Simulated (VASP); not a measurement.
# Zn2BF (I4_1/amd) in VASP: single point with PBE

Aim: the single point of Zn2BF with PBE.

Everything below comes from runs of VASP 6.6.1. Logs are shortened: lines on timing, memory, paths and dates and some standing lists are left out, and cuts for length are marked.

## 1. The cell of the first run

Symmetry: I4_1/amd, No. 141, tetragonal system. The conventional cell has a = 4.273 Å, b = 4.273 Å, c = 11.438 Å, α = 90.00°, β = 90.00°, γ = 90.00°. Within 2.9 Å of Zn (site symmetry 2mm) lie 3 B at 2.22 to 2.23 Å and 2 F at 2.23 Å and 2 Zn at 2.66 Å. B (site symmetry -4m2) has 6 Zn at 2.22 to 2.23 Å within 2.9 Å. F (site symmetry -4m2) has 4 Zn at 2.23 Å within 2.9 Å.

## 2. Single point, PBE

Input file INCAR:

```
PREC = Accurate
ENCUT = 600
EDIFF = 1E-6
ISMEAR = 0
SIGMA = 0.15
LREAL = F
LASPH = T
NELM = 120
ALGO = Normal
ISIF = 2
LWAVE = F
LCHARG = F
GGA = PE
NBANDS = 44
GGA_COMPAT = F
```

Input file KPOINTS:

```
Automatic mesh
0
Gamma
  4 4 4
```

Input file POSCAR:

```
Zn2BF
1.0
   -2.1362983448      2.1362983448      5.7188152737
    2.1362983448     -2.1362983448      5.7188152737
    2.1362983448      2.1362983448     -5.7188152737
Zn B F
4 2 2
Direct
    0.9439984300      0.4439984300      0.5000000000
    0.5560015700      0.0560015700      0.5000000000
    0.1939984300      0.1939984300      0.0000000000
    0.8060015700      0.8060015700      0.0000000000
    0.0000000000      0.0000000000      0.0000000000
    0.7500000000      0.2500000000      0.5000000000
    0.5000000000      0.5000000000      0.0000000000
    0.2500000000      0.7500000000      0.5000000000
```

Potentials or basis: VASP PAW PBE potentials, release 64 (Zn, B, F).

Launch:

```sh
$ cat potpaw_PBE.64/Zn/POTCAR potpaw_PBE.64/B/POTCAR potpaw_PBE.64/F/POTCAR > POTCAR
$ mpirun -np 1 vasp_std > vasp.out
```

OUTCAR:

```text
PREC = Accurate
   ENCUT = 600
   EDIFF = 1E-6
   ISMEAR = 0
   LREAL = F
   LASPH = T
   NELM = 120
   ISIF = 2
   GGA = PE

 ion  position               nearest neighbor table
   1  0.944  0.444  0.500-   6 2.22   5 2.23   7 2.23   5 2.23   7 2.23   4 2.66   4 2.66
   2  0.556  0.056  0.500-   6 2.22   5 2.23   7 2.23   7 2.23   5 2.23   3 2.66   3 2.66
   3  0.194  0.194  0.000-   5 2.22   8 2.23   6 2.23   6 2.23   8 2.23   2 2.66   2 2.66
   4  0.806  0.806  0.000-   5 2.22   6 2.23   8 2.23   6 2.23   8 2.23   1 2.66   1 2.66
   5  0.000  0.000  0.000-   3 2.22   4 2.22   2 2.23   1 2.23   2 2.23   1 2.23
   6  0.750  0.250  0.500-   1 2.22   2 2.22   4 2.23   3 2.23   4 2.23   3 2.23
   7  0.500  0.500  0.000-   2 2.23   1 2.23   2 2.23   1 2.23
   8  0.250  0.750  0.500-   4 2.23   3 2.23   4 2.23   3 2.23

  LATTYP: Found a body centered tetragonal cell.
 ALAT       =     4.2725966896
 C/A-ratio  =     2.6769740695

  Lattice vectors:

 A1 = (  -2.1362983448,   2.1362983448,   5.7188152737)
 A2 = (   2.1362983448,  -2.1362983448,   5.7188152737)
 A3 = (   2.1362983448,   2.1362983448,  -5.7188152737)

Analysis of symmetry for initial positions (statically):
=====================================================================
 Subroutine PRICEL returns:
 Original cell was already a primitive cell.

 Routine SETGRP: Setting up the symmetry group for a
 body centered tetragonal supercell.

 Subroutine GETGRP returns: Found 16 space group operations
 (whereof  8 operations were pure point group operations)
 out of a pool of 16 trial point group operations.

The static configuration has the point symmetry D_2d.
 The point group associated with its full space group is D_4h.

Analysis of symmetry for dynamics (positions and initial velocities):
=====================================================================
 Subroutine PRICEL returns:
 Original cell was already a primitive cell.

 Routine SETGRP: Setting up the symmetry group for a
 body centered tetragonal supercell.

 Subroutine GETGRP returns: Found 16 space group operations
 (whereof  8 operations were pure point group operations)
 out of a pool of 16 trial point group operations.

The dynamic configuration has the point symmetry D_2d.
 The point group associated with its full space group is D_4h.

 Subroutine INISYM returns: Found 16 space group operations
 (whereof  8 operations are pure point group operations),
 and found     1 'primitive' translations

----------------------------------------------------------------------------------------

                                     Primitive cell

[... 99 lines left out ...]
   TEBEG  =    0.0;   TEEND  =   0.0 temperature during run
   PSTRESS=    0.0 pullay stress
   NELECT =      68.0000    total number of electrons
   NUPDOWN=      -1.0000    fix difference up-down
   EMIN   =  10.00;   EMAX   =-10.00  energy-range for DOS
   EFERMI =   0.00;   METHOD = LEGACY
   ISMEAR =     0;   SIGMA  =   0.15  broadening in eV -4-tet -1-fermi 0-gaus
   EFERMI_NEDOS =   21; number of points for ismear=-14 and -15
   IALGO  =     38    algorithm
   IMIX   =      4    mixing-type and parameters
     AMIX     =   0.40;   BMIX     =  1.00
     AMIX_MAG =   1.60;   BMIX_MAG =  1.00
  volume/ion in A,a.u.               =      13.05        88.06
  Fermi-wavevector in a.u.,A,eV,Ry     =   1.419105  2.681719 27.400213  2.013859
  Thomas-Fermi vector in A             =   2.540160
   LORBIT       =      0    0 simple, 1 ext, 2 COOP (PROOUT), +10 PAW based schemes
   GGA     = PE    functional components
   LHFCALC =     F    Hartree Fock is set to
   AEXX    =    0.0000 exact exchange contribution
   IVDW    =     0    specifies the selected vdW correction
   LEPSILON=     F    determine dielectric tensor
   LRPA    =     F    only Hartree local field effects (RPA)
 non-spin polarized calculation
 Gauss-broadening in eV      SIGMA  =   0.15
  energy-cutoff  :      600.00
  volume of cell :      104.40
 maximum number of plane-waves:      3503
 NGX is ok and might be reduce to    54

 number of electron      67.9999996 magnetization

 Free energy of the ion-electron system (eV)
  ---------------------------------------------------
  ext. energy  EPLUGINS =         0.00000000
  ---------------------------------------------------
  free energy    TOTEN  =       -23.66892206 eV

  energy without entropy =      -23.65232149  energy(sigma->0) =      -23.66062178

 E-fermi :   2.0394     XC(G=0): -10.6326

 val. band max:        1.7609869640   @ k =  -0.2500   0.5000   0.2500
 cond. band min:       2.1013947445   @ k =  -0.2500   0.2500   0.0000
 fundamental gap:      0.3404077805
 Fermi energy:         2.0394092456

 k-point     1 :       0.0000    0.0000    0.0000
  band No.  band energies     occupation
      1     -21.3402      2.00000
      2     -21.2666      2.00000
      3      -7.8008      2.00000
      4      -6.5030      2.00000
      5      -5.4025      2.00000
      6      -5.1854      2.00000
[... 600 lines left out ...]
     43       9.6903      0.00000
     44       9.6903      0.00000

------------------------ aborting loop because EDIFF is reached ----------------------------------------

  FORCE on cell =-STRESS in cart. coord.  units (eV):
  Direction    XX          YY          ZZ          XY          YZ          ZX
  --------------------------------------------------------------------------------------
  -------------------------------------------------------------------------------------
  Total        0.2397066      0.2397066      0.1413038      0.0000000      0.0000000      0.0000000
  in kB        3.6787540      3.6787540      2.1685760      0.0000000      0.0000000      0.0000000
  external PRESSURE =       3.1753614 kB  Pullay stress =       0.0000000 kB

 VOLUME and BASIS-vectors are now :
 -----------------------------------------------------------------------------
  energy-cutoff  :      600.00
  volume of cell :      104.40
      direct lattice vectors                 reciprocal lattice vectors
    -2.136298345  2.136298345  5.718815274     0.000000000  0.234049706  0.087430696
     2.136298345 -2.136298345  5.718815274     0.234049706  0.000000000  0.087430696
     2.136298345  2.136298345 -5.718815274     0.234049706  0.234049706  0.000000000

 POSITION                                       TOTAL-FORCE (eV/Angst)
 -----------------------------------------------------------------------------------
      0.00000      2.13630      5.07829        -0.000000      0.000000      0.010024
      0.00000      2.13630      0.64053        -0.000000      0.000000     -0.010024
      0.00000      0.00000      2.21888         0.000000     -0.000000      0.010024
      0.00000      0.00000      9.21875         0.000000     -0.000000     -0.010024
      0.00000      0.00000      0.00000         0.000000      0.000000      0.000000
      0.00000      2.13630      2.85941         0.000000      0.000000     -0.000000
      0.00000      0.00000      5.71882         0.000000      0.000000     -0.000000
      2.13630      0.00000      2.85941         0.000000      0.000000     -0.000000
 -----------------------------------------------------------------------------------
    total drift:                                0.000000     -0.000000      0.000000

  FREE ENERGIE OF THE ION-ELECTRON SYSTEM (eV)
  ---------------------------------------------------
  free  energy   TOTEN  =       -23.6689220617 eV

  energy  without entropy=      -23.6523214917  energy(sigma->0) =      -23.66062178
```

stdout:

```text
POSCAR found type information on POSCAR ZnB F
 POSCAR found :  3 types and       8 ions
 scaLAPACK will be used
 LDA part: xc-table for (Slater+PW92), standard interpolation
 POSCAR, INCAR and KPOINTS ok, starting setup
 FFT: planning ... GRIDC
 FFT: planning ... GRID_SOFT
 FFT: planning ... GRID
 WAVECAR not read
 entering main loop
```

Wall time 2.1 min (1 thread of Intel Xeon 8481C, shared host); peak memory 0.39 GiB.

Results:

| Quantity | Value |
| --- | --- |
| Free energy | -23.6689 eV |
| Pressure | 0.3 GPa |
| Largest force | 0.010 eV/Å |
| Band gap on the k mesh | zero (bands 34 and 35 overlap by 0.73 eV) |

Forces on the atoms (eV/Å):
```
Zn   0.000  0.000  0.010
Zn   0.000  0.000 -0.010
Zn   0.000  0.000  0.010
Zn   0.000  0.000 -0.010
B    0.000  0.000  0.000
B    0.000  0.000  0.000
F    0.000  0.000  0.000
F    0.000  0.000  0.000
```

Caveat: the k points lie up to 0.39 Å⁻¹ apart, too coarse for converged energies and pressures of a metal.

The gap in the log of VASP goes by the Fermi energy; the results here count the filled bands.